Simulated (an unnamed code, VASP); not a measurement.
# Be2C: VASP beside the unnamed code

```xyz
3
Lattice="0.0000 2.2075 2.2075 2.2075 0.0000 2.2075 2.2075 2.2075 0.0000" Properties=species:S:1:pos:R:3 pbc="T T T"
C     0.0000    0.0000    0.0000
Be    3.3112    3.3112    3.3112
Be    1.1037    1.1037    1.1037
```

Alike in both runs: task single point; functional LDA; k mesh 11 × 11 × 11; occupations fermi-dirac, width 0.05 eV; no spin polarisation.

```csv
,VASP,unnamed code
version,VASP 6.6.1,unnamed code
potentials or method,"VASP PAW LDA potentials, release 64 (C, Be)",unnamed-code PAW
plane-wave cutoff (eV),600,420
valence electrons in the cell,8,8
```

VASP gave:

```
gap on the k mesh at the Fermi level (eV) : 1.24
least direct gap on the mesh (eV)         : 3.92
pressure (GPa)                            : -18.0
```

Question: Which values does the unnamed code return?

Answer: gap on the k mesh at the Fermi level (eV): 1.24; least direct gap on the mesh (eV): 3.92; pressure (GPa): -18.4.

LDA's correlation is that of Perdew and Zunger in VASP and of Perdew and Wang (1992) in the unnamed code.

Noted on the unnamed code's run: odd divisions of the mesh miss points on the zone boundary, where band edges often lie, so the gap on the mesh can be too wide.

Cost of the runs:

- unnamed code: 0.43 s of wall time on 2 threads of an AMD EPYC 7B13 (Zen 3), started by `dft run input.yaml --threads 2 --pin off --max-ram 5632MiB --backend cpu --events-out ev --progress --plain --runs-dir out`.

Each run was timed once on a shared host, so it is rough. A time includes anything else that the run computed. The unnamed code was a development build.
